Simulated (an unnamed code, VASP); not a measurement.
# LaO2F2 in VASP and in the unnamed code

```
CELL_PARAMETERS angstrom
-2.21178 2.21178 3.44512
2.21178 -2.21178 3.44512
2.21178 2.21178 -3.44512
ATOMIC_POSITIONS crystal
La 0.00000 0.00000 0.00000
O 0.25000 0.75000 0.50000
O 0.75000 0.25000 0.50000
F 0.67332 0.67332 0.00000
F 0.32668 0.32668 0.00000
```

Change from the starting cell: species swapped into the YSi2Ni2 type (I4/mmm, No. 139).

Alike in both runs: functional PBE; k mesh 12 × 12 × 12; occupations gaussian, width 0.1 eV; no spin polarisation.

The unnamed code relaxed the structure, and its values are those at the end. VASP's run is a single point on that final structure, the one shown.

|  | VASP | unnamed code |
| --- | --- | --- |
| version | VASP 6.6.1 | unnamed code |
| potentials or method | VASP PAW PBE potentials, release 64 (La, O, F) | scalar-relativistic, plane waves, PAW |
| plane-wave cutoff (eV) | 520 | 420 |
| valence electrons in the cell | 37 | 37 |

The unnamed code gave:

| Quantity | Value |
| --- | --- |
| gap on the k mesh at the Fermi level (eV) | none |
| pressure (GPa) | 0.0 |

Q: Estimate VASP's values.

A: gap on the k mesh at the Fermi level (eV): none; pressure (GPa): -0.4.

A gap of «none» marks a metal or a gap that the smearing closes. The functional is the same, so the differences come from potentials, cutoffs and numerics.

Neither program's run includes spin-orbit coupling.

Run times:

|  | VASP | unnamed code |
| --- | --- | --- |
| wall time | not given | 62 s |
| run on | 1 core | 1 thread |
| processor | Intel Xeon 6975P-C (Granite Rapids) | AMD EPYC 7R43 (Zen 3) |
| launch command | `mpirun -np 1 vasp_std > vasp.out` | `dft run input.yaml --threads 1 --pin off --max-ram 2560MiB --backend cpu --events-out ev --progress --plain --runs-dir out` |

Each time is that of a single run on a shared host, so it is rough. The unnamed code's time covers its whole relaxation, of 5 steps. The unnamed code was a development build. These times show the scale of the cost.
